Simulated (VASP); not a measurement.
Write the native input for VASP 6.6.1 that does the following.

- Task: single point
- Functional: PBE
- Potentials or basis: VASP PAW PBE potentials, release 64 (Ni, O, S)
- Cutoff: 520 eV
- k mesh: 12 × 12 × 1
- Occupations: gaussian, width 0.01 eV
- Spin: no spin polarisation
- Dipole correction: yes
- Further INCAR settings: ALGO = Normal; EDIFF = 1e-06; NBANDS = 18

The structure of NiSO lies in POSCAR:

```
NiSO
1.0
    3.0482167974      0.0000000000      0.0000000000
   -1.5241083987      2.6398331828      0.0000000000
    0.0000000000      0.0000000000     28.7292417592
Ni O S
1 1 1
Direct
    0.0000000000      0.0000000000      0.3174682624
    0.3333333333      0.6666666667      0.3483859696
    0.6666666667      0.3333333333      0.2739547693
```

The input as run:

INCAR

```
PREC = Accurate
ENCUT = 520
EDIFF = 1E-6
ISMEAR = 0
SIGMA = 0.01
LREAL = False
LASPH = True
NELM = 100
ALGO = Normal
ISIF = 2
LWAVE = False
LCHARG = True
LDIPOL = True
IDIPOL = 3
DIPOL = 0.5 0.5 0.313
GGA = PE
LELF = True
LVHAR = True
LVACPOTAV = True
NBANDS = 18
```

KPOINTS

```
Automatic mesh
0
Gamma
  12 12 1
```

Potentials or basis: VASP PAW PBE potentials, release 64 (Ni, O, S).

Command:

```bash
$ cat potpaw_PBE.64/Ni/POTCAR potpaw_PBE.64/O/POTCAR potpaw_PBE.64/S/POTCAR > POTCAR
$ mpirun -np 1 vasp_std > vasp.out
```

It gave:

```
Largest force          : 0.324 eV/Å
Band gap on the k mesh : 0.31 eV (least direct gap 0.93 eV)
```

Wall time 110 s on 1 thread of Intel(R) Xeon(R) Platinum 8259CL CPU @ 2.50GHz (Skylake/Cascade Lake) (shared host), peak memory 0.38 GiB.
